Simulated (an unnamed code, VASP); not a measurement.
**Two plane-wave programs on W2O**

```
CELL_PARAMETERS angstrom
2.81740 0.00000 0.00000
-1.40870 2.43994 0.00000
0.00000 0.00000 12.92561
ATOMIC_POSITIONS crystal
W 0.33333 0.66667 0.65270
W 0.66667 0.33333 0.46200
W 0.66667 0.33333 0.08347
W 0.33333 0.66667 0.27094
O 0.66667 0.33333 0.74887
O 0.00000 0.00000 0.98862
```

Alike in both runs: task relaxation of cell and atoms; functional PBE; k mesh 12 × 12 × 4; occupations gaussian, width 0.1 eV; no spin polarisation.

|  | VASP | unnamed code |
| --- | --- | --- |
| version | VASP 6.6.1 | unnamed code |
| potentials or method | VASP PAW PBE potentials, release 64 (W_sv, O) | scalar-relativistic, plane waves, PAW |
| plane-wave cutoff (eV) | 600 | 420 |
| valence electrons in the cell | 68 | 68 |

```tsv
	VASP	unnamed code	unnamed code less VASP
gap on the k mesh at the Fermi level, each at its own relaxed structure (eV)	none	none	-
relaxed volume (Å³/atom)	14.88	15.13	+0.251
relaxed length of the cell vector where the two differ most in proportion (Å)	12.936	13.185	+0.2488
```

A gap of «none» marks a metal or a gap that the smearing closes.

Neither program's run includes spin-orbit coupling.

Cost of the runs:

|  | VASP | unnamed code |
| --- | --- | --- |
| wall time | not given | 299 s |
| run on | 1 core | 1 thread |
| processor | virtual AMD Turin | Arm Neoverse V1 |
| launch command | `mpirun -np 1 vasp_std > vasp.out` | `dft run input.yaml --threads 1 --pin off --max-ram 2560MiB --backend cpu --events-out ev --progress --plain --runs-dir out` |

Each time is that of a single run on a host shared with other jobs, which can slow it. The unnamed code's time covers its whole relaxation, of 10 steps. The unnamed code was a development build.
